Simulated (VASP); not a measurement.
# NbN: single point with PBE

NbN:

```
Nb N
1.0
     0.00000    2.19100    2.19100
     2.19100    0.00000    2.19100
     2.19100    2.19100    0.00000
Nb N
1 1
Direct
  0.50000 0.50000 0.50000
  0.00000 0.00000 0.00000
```

- Program: VASP 6.6.1
- Task: single point
- Functional: PBE
- Potentials or basis: VASP PAW PBE potentials, release 64 (Nb_sv, N)
- Cutoff: 600 eV
- k mesh: 7 × 7 × 7
- Occupations: fermi-dirac, width 0.02 eV
- Spin: collinear spin
- Starting moments: [0.52, 0.0] μB
- Fixed moment: 0.52 μB
- Dipole correction: no
- Further INCAR settings: ALGO = Normal; EDIFF = 1e-06; NBANDS = 20

| Quantity | Value |
| --- | --- |
| Pressure | 9.8 GPa |
| Net moment | 0.52 μB per cell |
| Site moments | Nb +0.37; N +0.04 μB |
| Valence electrons inside the program's atomic spheres | Nb 10.67; N 3.75 |

Run time: 18 s on 1 thread of Intel(R) Xeon(R) Platinum 8488C (Sapphire Rapids), on a shared host, peak memory 0.18 GiB.

Caveat: the cell stands under pressure; the total moment is fixed, so each spin has its own Fermi level and the state may be an excited one.
